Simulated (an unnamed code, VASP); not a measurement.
# Two plane-wave programs on Ni

File INCAR:

```
SYSTEM = Ni
PREC     = Accurate       ! precision mode
ENCUT    = 600            ! plane-wave cutoff, eV
EDIFF    = 1E-6           ! SCF threshold, eV
ISMEAR   = 1              ! smearing method
SIGMA    = 1.0            ! smearing width, eV
LREAL    = .False.        ! projectors in reciprocal space
LASPH    = .True.         ! aspherical terms in the spheres
NELM     = 120            ! most SCF steps
ALGO     = Normal         ! electronic algorithm
ISIF     = 2              ! what is computed and relaxed
LWAVE    = .False.        ! write WAVECAR
LCHARG   = .False.        ! write CHGCAR
GGA      = CA             ! functional
NBANDS   = 11             ! bands
GGA_COMPAT= .False.
```

KPOINTS

```
regular mesh
0
Gamma
  16 16 16
  0 0 0
```

File POSCAR:

```
Ni
1.0
    0.0000000000      1.7104399105      1.7104399105
    1.7104399105      0.0000000000      1.7104399105
    1.7104399105      1.7104399105      0.0000000000
Ni
1
Direct
    0.0000000000      0.0000000000      0.0000000000
```

Input for the unnamed code:

```yaml
crystal:
  lattice:
    - [0.0, 1.7104399105, 1.7104399105]
    - [1.7104399105, 0.0, 1.7104399105]
    - [1.7104399105, 1.7104399105, 0.0]
  atoms:
    - { symbol: Ni, position: [0.0, 0.0, 0.0] }
hamiltonian:
  xc: lda
  pseudopotentials:
    kind: paw
    paw:
      Ni: "pseudopotentials/Ni.paw"
basis:
  ecutwfc: 420
  fft_grid_basis: typed
kpoints:
  mp_grid: { grid: [16, 16, 16], shift: [0, 0, 0] }
magnetization:
  spin_polarized: false
scf:
  occupations: { method: cold, width: 1.0 }
  lower_state_search: "off"
output:
  stress: true
```

Alike in both runs: task single point; functional LDA; k mesh 16 × 16 × 16; no spin polarisation.

|  | VASP | unnamed code |
| --- | --- | --- |
| version | VASP 6.6.1 | unnamed code |
| potentials or method | VASP PAW LDA potentials, release 64 (Ni), cutoff 600 eV | plane waves (420 eV) with PAW, scalar-relativistic |
| occupations | methfessel-paxton of order 1, width 1 eV | cold, width 1 eV |
| valence electrons in the cell | 10 | 18 |

|  | VASP | unnamed code | unnamed code less VASP |
| --- | --- | --- | --- |
| pressure (GPa) | -0.8 | -3.9 | -3.11 |

LDA's correlation is that of Perdew and Zunger in VASP and of Perdew and Wang (1992) in the unnamed code. VASP's potentials hold 10 valence electrons a cell and the unnamed code's 18, so a difference there can come from the potentials and not from the codes.

Cost of the runs:

|  | unnamed code | VASP |
| --- | --- | --- |
| wall time | 1 s | not given |
| run on | 2 threads | 1 core |
| processor | Arm Neoverse V1 | Intel Xeon 6975P-C |
| launch command | `dft run input.yaml --threads 2 --pin off --max-ram 5120MiB --backend cpu --events-out ev --progress --plain --runs-dir out` | `mpirun -np 1 vasp_std > vasp.out` |

Each run was timed once on a host shared with other jobs, which can slow it. A time includes anything else that the run computed. The unnamed code was a development build. These times show the scale of the cost.
